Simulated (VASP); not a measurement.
A run of VASP 6.6.1 is set up as follows.

The input INCAR:

```
PREC     = Accurate       # precision mode
ENCUT    = 520            # plane-wave cutoff, eV
EDIFF    = 1E-6           # SCF threshold, eV
ISMEAR   = 0              # smearing method
SIGMA    = 0.03           # smearing width, eV
LREAL    = F              # projectors in reciprocal space
LASPH    = T              # aspherical terms in the spheres
NELM     = 120            # most SCF steps
ALGO     = Normal         # electronic algorithm
ISIF     = 2              # what is computed and relaxed
LWAVE    = F              # write WAVECAR
LCHARG   = T              # write CHGCAR
LDIPOL   = T            
IDIPOL   = 3            
DIPOL    = 0.5 0.5 0.500
GGA      = PE             # functional
LELF     = T              # ELF
LVHAR    = T            
LVACPOTAV= T            
NBANDS   = 64             # bands
GGA_COMPAT= F            
NELMDL   = -8
```

Contents of KPOINTS:

```
Automatic mesh
0
Gamma
  4 4 1
```

POSCAR

```
Al2O3
1.0
    4.8110573598      0.0000000000      0.0000000000
   -2.4055286799      4.1664978926      0.0000000000
    0.0000000000      0.0000000000     22.2393886825
Al O
8 12
Direct
    0.3333333333      0.6666666667      0.3487996595
    1.0000000000      0.0000000000      0.3915895592
    0.6666666667      0.3333333333      0.4046007967
    0.3333333333      0.6666666667      0.4910173691
    0.0000000000      0.0000000000      0.5089827062
    0.6666666667      0.3333333333      0.5953984862
    0.3333333333      0.6666666667      0.6084102535
    0.0000000000      0.0000000000      0.6512012228
    0.6816446923      0.0254747060      0.3528177589
    0.9745252940      0.6561699862      0.3528177589
    0.3438300138      0.3183553077      0.3528177589
    1.0028769719      0.3129297987      0.4499975628
    0.6870702013      0.6899471732      0.4499975628
    0.3100528268     -0.0028769719      0.4499975628
    0.3304572903      0.3537374565      0.5500024259
    0.6462625435      0.9767198338      0.5500024259
    0.0232801662      0.6695427097      0.5500024259
    0.6516889622      0.6411924890      0.6471822347
    0.3588075110      0.0104964732      0.6471822347
    0.9895035268      0.3483110378      0.6471822347
```

Potentials or basis: VASP PAW PBE potentials, release 64 (Al, O).

Launch:

```bash
$ cat potpaw_PBE.64/Al/POTCAR potpaw_PBE.64/O/POTCAR > POTCAR
$ mpirun -np 1 vasp_std > vasp.out
```

Question: Predict the band gap on the k mesh.

Answer: 4.76 eV.

Question: What does it give for the largest force?

Answer: 0.057 eV/Å.

Forces in eV/Å, atoms in the order of the input:
```
Al   0.000  0.000 -0.038
Al   0.000  0.000 -0.040
Al   0.000  0.000 -0.022
Al   0.000  0.000 -0.057
Al   0.000  0.000  0.057
Al   0.000  0.000  0.022
Al   0.000  0.000  0.040
Al   0.000  0.000  0.038
O    0.013  0.022 -0.011
O   -0.025  0.000 -0.011
O    0.012 -0.022 -0.011
O   -0.006  0.007  0.039
O   -0.003 -0.008  0.039
O    0.009  0.001  0.039
O    0.006 -0.007 -0.039
O    0.003  0.008 -0.039
O   -0.009 -0.001 -0.039
O   -0.013 -0.022  0.011
O    0.025  0.000  0.011
O   -0.012  0.022  0.011
```

Timing: the PBE single point behind this (20 atoms in its input) took 5.4 min (wall time) on one MPI rank of AMD EPYC 7R13. The host was shared, so the time is rough.
